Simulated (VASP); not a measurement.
Here is a VASP 6.6.1 calculation.

Contents of POSCAR:

```
LiTlSe2
1.0
    2.1308925953      1.2302714135      6.6953181597
   -2.1308925953      1.2302714135      6.6953181597
    0.0000000000     -2.4605428270      6.6953181597
Li Tl Se
1 1 2
Direct
    1.0123720072      0.0123720072      0.0123720072
    0.4900747424      0.4900747424      0.4900747424
    0.3638114128      0.3638114128      0.3638114128
    0.8837418376      0.8837418376      0.8837418376
```

File INCAR.step1:

```
SYSTEM = LiTlSe2
PREC = Accurate ; ENCUT = 520
ISMEAR = -1 ; SIGMA = 0.02
LREAL = .False. ; LASPH = .True.
NELM = 100 ; NBANDS = 22
GGA = PE ; ALGO = Normal
EDIFF = 1E-4 ; LWAVE = .True.
LCHARG = .False.
```

The input INCAR.step2:

```
SYSTEM = LiTlSe2
PREC = Accurate ; ENCUT = 520
EDIFF = 1E-6 ; ISMEAR = -1
SIGMA = 0.02 ; LREAL = .False.
LASPH = .True. ; NELM = 100
ALGO = Normal ; ISIF = 2
LWAVE = .False. ; LCHARG = .False.
METAGGA = R2SCAN ; LMIXTAU = .True.
NBANDS = 22 ; ISTART = 1
```

File KPOINTS:

```
Automatic mesh
0
Gamma
  8 8 8
  0 0 0
```

Potentials or basis: VASP PAW PBE potentials, release 64 (Li_sv, Tl_d, Se).

Launch:

```sh
$ cat potpaw_PBE.64/Li_sv/POTCAR potpaw_PBE.64/Tl_d/POTCAR potpaw_PBE.64/Se/POTCAR > POTCAR
$ cp INCAR.step1 INCAR
$ mpirun -np 1 vasp_std > vasp.out
$ cp INCAR.step2 INCAR
$ mpirun -np 1 vasp_std > vasp.out
```

**Question.** Predict the band gap on the k mesh.

**Answer.** Zero (filled and empty bands touch).

**Question.** What does it give for the largest force?

**Answer.** 0.028 eV/Å.

Forces in eV/Å, atoms in the order of the input:
```
Li   0.000  0.000 -0.018
Tl   0.000  0.000 -0.016
Se   0.000  0.000  0.007
Se   0.000  0.000  0.028
```

Caveat: the cell differs from its parent crystal (uniaxial z strain -3.6%); the PAW data sets were made with another functional, which shifts forces and pressure a little; spin-orbit coupling is left out, which moves the levels of the heavy elements.

The r2SCAN single point behind this (4 atoms in its input) took 15 min on one MPI rank of Intel Xeon 6975P-C (Granite Rapids). The host was shared, so the time is rough.
